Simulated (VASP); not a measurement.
# Be12BrF23 (a cell with a defect) in VASP: electric field gradients with PBE

Aim: the electric field gradients of Be12BrF23 (a cell with a defect) with PBE.

All numbers are computed with VASP 6.6.1; they aren't measurements. Logs are shortened: lines on timing, memory, paths and dates and some standing lists are left out, and cuts for length are marked.

### 1 The cell of the first run

The cell holds a defect, 36 atoms: a = 8.530 Å, b = 8.530 Å, c = 8.530 Å, α = 90.00°, β = 90.00°, γ = 90.00°.

### 2 Electric field gradients, PBE

File INCAR:

```
PREC = Accurate
ENCUT = 520
EDIFF = 1E-8
ISMEAR = -4
SIGMA = 0.1
LREAL = F
LASPH = T
NELM = 120
ALGO = Normal
ISIF = 2
LWAVE = F
LCHARG = F
GGA = PE
LEFG = T
NBANDS = 120
GGA_COMPAT = F
```

File KPOINTS:

```
regular mesh
0
Gamma
  2 2 2
```

File POSCAR:

```
Be12BrF23
1.0
    8.5297490000      0.0000000000      0.0000000000
    0.0000000000      8.5297490000      0.0000000000
    0.0000000000      0.0000000000      8.5297490000
Be Br F
12 1 23
Direct
    0.2500000000      0.5000000000      0.0000000000
    0.7500000000      0.0000000000      0.5000000000
    0.0000000000      0.2500000000      0.5000000000
    0.5000000000      0.7500000000      0.0000000000
    0.2500000000      0.0000000000      0.5000000000
    0.7500000000      0.5000000000      0.0000000000
    0.5000000000      0.2500000000      0.0000000000
    0.0000000000      0.7500000000      0.5000000000
    0.5000000000      0.0000000000      0.2500000000
    0.0000000000      0.5000000000      0.7500000000
    0.0000000000      0.5000000000      0.2500000000
    0.5000000000      0.0000000000      0.7500000000
    0.1454010000      0.1454010000      0.5329310000
    0.6454010000      0.6454010000      0.0329310000
    0.1454010000      0.8545990000      0.4670690000
    0.6454010000      0.3545990000      0.9670690000
    0.3545990000      0.3545990000      0.0329310000
    0.8545990000      0.8545990000      0.5329310000
    0.8545990000      0.1454010000      0.4670690000
    0.3545990000      0.6454010000      0.9670690000
    0.5329310000      0.1454010000      0.1454010000
    0.0329310000      0.6454010000      0.6454010000
    0.4670690000      0.1454010000      0.8545990000
    0.9670690000      0.6454010000      0.3545990000
    0.0329310000      0.3545990000      0.3545990000
    0.5329310000      0.8545990000      0.8545990000
    0.4670690000      0.8545990000      0.1454010000
    0.9670690000      0.3545990000      0.6454010000
    0.1454010000      0.4670690000      0.8545990000
    0.6454010000      0.9670690000      0.3545990000
    0.1454010000      0.5329310000      0.1454010000
    0.6454010000      0.0329310000      0.6454010000
    0.8545990000      0.4670690000      0.1454010000
    0.3545990000      0.9670690000      0.6454010000
    0.3545990000      0.0329310000      0.3545990000
    0.8545990000      0.5329310000      0.8545990000
```

Potentials or basis: VASP PAW PBE potentials, release 64 (Be, Br, F).

Launch:

```sh
> cat potpaw_PBE.64/Be/POTCAR potpaw_PBE.64/Br/POTCAR potpaw_PBE.64/F/POTCAR > POTCAR
> mpirun -np 1 vasp_std > vasp.out
```

OUTCAR:

```text
PREC = Accurate
   ENCUT = 520
   EDIFF = 1E-8
   ISMEAR = -4
   LREAL = F
   LASPH = T
   NELM = 120
   ISIF = 2
   GGA = PE

 ion  position               nearest neighbor table
   1  0.250  0.500  0.000-  17 1.55  20 1.55  29 1.55  31 1.55
   2  0.750  0.000  0.500-  18 1.55  19 1.55  30 1.55  32 1.55
   3  0.000  0.250  0.500-  13 1.55  19 1.55  25 1.55  28 1.55
   4  0.500  0.750  0.000-  14 1.55  20 1.55  26 1.55  27 1.55
   5  0.250  0.000  0.500-  13 1.55  15 1.55  34 1.55  35 1.55
   6  0.750  0.500  0.000-  14 1.55  16 1.55  33 1.55  36 1.55
   7  0.500  0.250  0.000-  16 1.55  17 1.55  21 1.55  23 1.55
   8  0.000  0.750  0.500-  15 1.55  18 1.55  22 1.55  24 1.55
   9  0.500  0.000  0.250-  21 1.55  27 1.55  30 1.55  35 1.55
  10  0.000  0.500  0.750-  22 1.55  28 1.55  29 1.55  36 1.55
  11  0.000  0.500  0.250-  24 1.55  25 1.55  31 1.55  33 1.55
  12  0.500  0.000  0.750-  23 1.55  26 1.55  32 1.55  34 1.55
  13  0.145  0.145  0.533-   3 1.55   5 1.55
  14  0.645  0.645  0.033-   4 1.55   6 1.55
  15  0.145  0.855  0.467-   5 1.55   8 1.55
  16  0.645  0.355  0.967-   6 1.55   7 1.55
  17  0.355  0.355  0.033-   1 1.55   7 1.55
[... 17 lines left out ...]
  35  0.355  0.033  0.355-   5 1.55   9 1.55
  36  0.855  0.533  0.855-   6 1.55  10 1.55

  LATTYP: Found a simple cubic cell.
 ALAT       =     8.5297490000

  Lattice vectors:

 A1 = (   8.5297490000,   0.0000000000,   0.0000000000)
 A2 = (   0.0000000000,   8.5297490000,   0.0000000000)
 A3 = (   0.0000000000,   0.0000000000,   8.5297490000)

Analysis of symmetry for initial positions (statically):
=====================================================================
 Subroutine PRICEL returns:
 Original cell was already a primitive cell.

 Routine SETGRP: Setting up the symmetry group for a
 simple cubic supercell.

 Subroutine GETGRP returns: Found  2 space group operations
 (whereof  2 operations were pure point group operations)
 out of a pool of 48 trial point group operations.

The static configuration has the point symmetry C_1h.

Analysis of symmetry for dynamics (positions and initial velocities):
=====================================================================
 Subroutine PRICEL returns:
 Original cell was already a primitive cell.

 Routine SETGRP: Setting up the symmetry group for a
 simple cubic supercell.

 Subroutine GETGRP returns: Found  2 space group operations
 (whereof  2 operations were pure point group operations)
 out of a pool of 48 trial point group operations.

The dynamic configuration has the point symmetry C_1h.

 Subroutine INISYM returns: Found  2 space group operations
 (whereof  2 operations are pure point group operations),
 and found     1 'primitive' translations

----------------------------------------------------------------------------------------

                                     Primitive cell

  volume of cell :     620.5957

  direct lattice vectors                    reciprocal lattice vectors
     8.529749000  0.000000000  0.000000000     0.117236744  0.000000000  0.000000000
     0.000000000  8.529749000  0.000000000     0.000000000  0.117236744  0.000000000
     0.000000000  0.000000000  8.529749000     0.000000000  0.000000000  0.117236744

  length of vectors
     8.529749000  8.529749000  8.529749000     0.117236744  0.117236744  0.117236744

  position of ions in fractional coordinates (direct lattice)
     0.250000000  0.500000000  0.000000000
     0.750000000  0.000000000  0.500000000
     0.000000000  0.250000000  0.500000000
     0.500000000  0.750000000  0.000000000
     0.250000000  0.000000000  0.500000000
     0.750000000  0.500000000  0.000000000
[... 28 lines left out ...]
     0.354599000  0.032931000  0.354599000
     0.854599000  0.532931000  0.854599000

  ion indices of the primitive-cell ions
   primitive index   ion index
                 1           1
                 2           2
                 3           3
                 4           4
[... 92 lines left out ...]
   NFREE  =      0    steps in history (QN), initial steepest desc. (CG)
   ISIF   =      2    stress and relaxation
   ISYM   =      2    0-nonsym 1-usesym 2-fastsym
   POTIM  = 0.5000    time-step for ionic-motion
   TEBEG  =    0.0;   TEEND  =   0.0 temperature during run
   PSTRESS=    0.0 pullay stress
   NELECT =     192.0000    total number of electrons
   NUPDOWN=      -1.0000    fix difference up-down
   EMIN   =  10.00;   EMAX   =-10.00  energy-range for DOS
   EFERMI =   0.00;   METHOD = LEGACY
   ISMEAR =    -4;   SIGMA  =   0.10  broadening in eV -4-tet -1-fermi 0-gaus
   EFERMI_NEDOS =   21; number of points for ismear=-14 and -15
   IALGO  =     38    algorithm
   IMIX   =      4    mixing-type and parameters
     AMIX     =   0.40;   BMIX     =  1.00
     AMIX_MAG =   1.60;   BMIX_MAG =  1.00
  volume/ion in A,a.u.               =      17.24       116.33
  Fermi-wavevector in a.u.,A,eV,Ry     =   1.107233  2.092367 16.680263  1.225965
  Thomas-Fermi vector in A             =   2.243744
   LORBIT       =      0    0 simple, 1 ext, 2 COOP (PROOUT), +10 PAW based schemes
   GGA     = PE    functional components
   LHFCALC =     F    Hartree Fock is set to
   AEXX    =    0.0000 exact exchange contribution
   IVDW    =     0    specifies the selected vdW correction
   LEPSILON=     F    determine dielectric tensor
   LRPA    =     F    only Hartree local field effects (RPA)
 non-spin polarized calculation
 Fermi weights with tetrahedron method witout Bloechl corrections
  energy-cutoff  :      520.00
  volume of cell :      620.60
 maximum number of plane-waves:     16831
 NGX is ok and might be reduce to    64
   NGX = 31   NGY = 31   NGZ = 31

 number of electron     192.0000226 magnetization

 Free energy of the ion-electron system (eV)
  ---------------------------------------------------
  ext. energy  EPLUGINS =         0.00000000
  ---------------------------------------------------
  free energy    TOTEN  =      -193.80228260 eV

  energy without entropy =     -193.80228260  energy(sigma->0) =     -193.80228260

 E-fermi :  -3.6598     XC(G=0):  -6.4325

 val. band max:       -3.7181700202   @ k =   0.0000   0.0000   0.5000
 cond. band min:       2.7167617190   @ k =   0.0000   0.0000   0.0000
 fundamental gap:      6.4349317392
 Fermi energy:        -3.6598183674

 k-point     1 :       0.0000    0.0000    0.0000
  band No.  band energies     occupation
      1     -26.1986      2.00000
      2     -26.0186      2.00000
      3     -25.9832      2.00000
      4     -25.8050      2.00000
      5     -25.8022      2.00000
      6     -25.7942      2.00000
[... 655 lines left out ...]
    107       6.8761      0.00000
    108       7.1754      0.00000
 [bands above 108 left out]

------------------------ aborting loop because EDIFF is reached ----------------------------------------

  FORCE on cell =-STRESS in cart. coord.  units (eV):
  Direction    XX          YY          ZZ          XY          YZ          ZX
  --------------------------------------------------------------------------------------
  -------------------------------------------------------------------------------------
  Total       36.6941316     36.6941316      8.2814578    -28.8084311      1.3234832      1.3234824
  in kB       94.7323785     94.7323785     21.3800454    -74.3740507      3.4168055      3.4168035
  external PRESSURE =      70.2816008 kB  Pullay stress =       0.0000000 kB

 VOLUME and BASIS-vectors are now :
 -----------------------------------------------------------------------------
  energy-cutoff  :      520.00
  volume of cell :      620.60
      direct lattice vectors                 reciprocal lattice vectors
     8.529749000  0.000000000  0.000000000     0.117236744  0.000000000  0.000000000
     0.000000000  8.529749000  0.000000000     0.000000000  0.117236744  0.000000000
     0.000000000  0.000000000  8.529749000     0.000000000  0.000000000  0.117236744

 POSITION                                       TOTAL-FORCE (eV/Angst)
 -----------------------------------------------------------------------------------
      2.13244      4.26487      0.00000         0.000224      0.022574      0.017886
      6.39731      0.00000      4.26487        -0.020376      0.050346     -0.026728
      0.00000      2.13244      4.26487       -13.565569      9.614516     -3.115070
      4.26487      6.39731      0.00000         0.005758      0.008740      0.009151
      2.13244      0.00000      4.26487         9.614516    -13.565569     -3.115070
      6.39731      4.26487      0.00000         0.008740      0.005758      0.009151
[... 28 lines left out ...]
      3.02464      0.28089      3.02464         0.799867     -0.450132     -0.678836
      7.28951      4.54577      7.28951        -0.039183      0.070112     -0.032181
 -----------------------------------------------------------------------------------
    total drift:                                0.000619      0.000619     -0.001378

  FREE ENERGIE OF THE ION-ELECTRON SYSTEM (eV)
  ---------------------------------------------------
  free  energy   TOTEN  =      -193.8022825970 eV

  energy  without entropy=     -193.8022825970  energy(sigma->0) =     -193.80228260

 Electric field gradients (V/A^2)
---------------------------------------------------------------------
 ion       V_xx      V_yy      V_zz      V_xy      V_xz      V_yz
---------------------------------------------------------------------
   1      -0.611     0.305     0.305    -0.011     0.029    -0.000
   2      -0.582     0.250     0.331    -0.035    -0.008     0.018
   3      -0.040    -1.002     1.041     1.029     0.302    -0.032
   4       0.319    -0.611     0.291     0.010     0.006    -0.011
   5      -1.002    -0.040     1.041     1.029    -0.032     0.302
   6      -0.611     0.319     0.291     0.010    -0.011     0.006
[... 28 lines left out ...]
  35      25.554   -56.631    31.077     2.141   -79.138    -7.076
  36      27.230   -54.034    26.804    -4.078   -81.565    -4.163
---------------------------------------------------------------------

 Electric field gradients after diagonalization (V/A^2)
 (convention: |V_zz| > |V_xx| > |V_yy|)
----------------------------------------------------------------------
 ion       V_xx      V_yy      V_zz     asymmetry (V_yy - V_xx)/ V_zz
----------------------------------------------------------------------
   1       0.306     0.305    -0.612       0.002
   2       0.335     0.248    -0.583       0.151
   3       1.158     0.511    -1.669       0.387
   4       0.320     0.290    -0.611       0.049
   5       1.158     0.511    -1.669       0.387
   6       0.320     0.290    -0.611       0.049
[... 28 lines left out ...]
  35     -58.404   -49.361   107.764       0.084
  36     -60.124   -48.458   108.583       0.107
----------------------------------------------------------------------

           NMR quadrupolar parameters

 Cq : quadrupolar parameter    Cq=e*Q*V_zz/h
 eta: asymmetry parameters     (V_yy - V_xx)/ V_zz
 Q  : nuclear electric quadrupole moment in mb (millibarn)
----------------------------------------------------------------------
 ion       Cq(MHz)       eta       Q (mb)
----------------------------------------------------------------------
   1      -0.001       0.002       1.000
   2      -0.001       0.151       1.000
   3      -0.004       0.387       1.000
   4      -0.001       0.049       1.000
   5      -0.004       0.387       1.000
   6      -0.001       0.049       1.000
[... 28 lines left out ...]
  35       0.261       0.084       1.000
  36       0.263       0.107       1.000
----------------------------------------------------------------------
```

Run time: 26 min. Hardware: 1 thread of Intel Xeon 8259CL, shared host; peak memory 0.75 GiB.

What came out:

| Property | Result |
| --- | --- |
| Free energy | -193.8023 eV |
| Pressure | 7.0 GPa |
| Largest force | 16.916 eV/Å |
| Band gap on the k mesh | 6.43 eV |
| Largest electric field gradient by atom | Be -0.6, -1.7 (each value once); Br -165.6; F +108.6, +112.5, +108.7, +108.5, +108.3, +107.8, +111.3 (each value once) V/Å² |

Forces in eV/Å, atoms in the order of the input:
```
Be    0.000   0.023   0.018
Be   -0.020   0.050  -0.027
Be  -13.566   9.615  -3.115
Be    0.006   0.009   0.009
Be    9.615 -13.566  -3.115
Be    0.009   0.006   0.009
Be    0.023   0.000   0.018
Be    0.050  -0.020  -0.027
Be   -0.005  -0.033   0.030
Be   -0.053   0.024  -0.026
Be   -0.033  -0.005   0.030
Be    0.024  -0.053  -0.026
Br    4.659   4.659   7.468
F     0.039   0.039   0.066
F     0.161  -1.204  -0.317
F     0.032  -0.047  -0.071
F    -0.046  -0.046   0.065
F    -0.046  -0.046   0.074
F    -1.204   0.161  -0.317
F    -0.047   0.032  -0.071
F     0.065   0.055   0.025
F     0.069   0.036   0.058
F    -0.080   0.051  -0.043
F    -0.077   0.050  -0.044
F    -0.450   0.800  -0.679
F     0.070  -0.039  -0.032
F    -0.064  -0.052   0.020
F    -0.775   0.746   0.358
F     0.051  -0.080  -0.043
F     0.050  -0.077  -0.044
F     0.055   0.065   0.025
F     0.036   0.069   0.058
F    -0.052  -0.064   0.020
F     0.746  -0.775   0.358
F     0.800  -0.450  -0.679
F    -0.039   0.070  -0.032
```

Stress tensor (GPa, compression positive):
```
 9.47 -7.44  0.34
-7.44  9.47  0.34
 0.34  0.34  2.14
```

Electric field gradients, principal values (V/Å²):
| atom | least | middle | greatest (by size) |
| --- | --- | --- | --- |
| 1 Be | 0.305 | 0.306 | -0.612 |
| 2 Be | 0.248 | 0.335 | -0.583 |
| 3 Be | 0.511 | 1.158 | -1.669 |
| 4 Be | 0.290 | 0.320 | -0.611 |
| 5 Be | 0.511 | 1.158 | -1.669 |
| 6 Be | 0.290 | 0.320 | -0.611 |
| 7 Be | 0.305 | 0.306 | -0.612 |
| 8 Be | 0.248 | 0.335 | -0.583 |
| 9 Be | 0.234 | 0.416 | -0.649 |
| 10 Be | 0.273 | 0.353 | -0.626 |
| 11 Be | 0.234 | 0.416 | -0.649 |
| 12 Be | 0.273 | 0.353 | -0.626 |
| 13 Br | 70.940 | 94.685 | -165.625 |
| 14 F | -48.562 | -60.067 | 108.629 |
| 15 F | -49.140 | -63.329 | 112.469 |
| 16 F | -48.583 | -60.109 | 108.691 |
| 17 F | -48.530 | -59.970 | 108.501 |
| 18 F | -48.386 | -59.881 | 108.267 |
| 19 F | -49.140 | -63.329 | 112.469 |
| 20 F | -48.583 | -60.109 | 108.691 |
| 21 F | -48.568 | -59.989 | 108.557 |
| 22 F | -48.713 | -59.858 | 108.572 |
| 23 F | -48.334 | -60.122 | 108.456 |
| 24 F | -48.505 | -60.131 | 108.636 |
| 25 F | -49.361 | -58.404 | 107.764 |
| 26 F | -48.458 | -60.124 | 108.583 |
| 27 F | -48.585 | -59.912 | 108.497 |
| 28 F | -44.292 | -67.051 | 111.343 |
| 29 F | -48.334 | -60.122 | 108.456 |
| 30 F | -48.505 | -60.131 | 108.636 |
| 31 F | -48.568 | -59.989 | 108.557 |
| 32 F | -48.713 | -59.858 | 108.572 |
| 33 F | -48.585 | -59.912 | 108.497 |
| 34 F | -44.292 | -67.051 | 111.343 |
| 35 F | -49.361 | -58.404 | 107.764 |
| 36 F | -48.458 | -60.124 | 108.583 |

Caveat: without QUAD_EFG the Cq values of the log hold for a quadrupole moment of 1 mb, not for the nuclei.
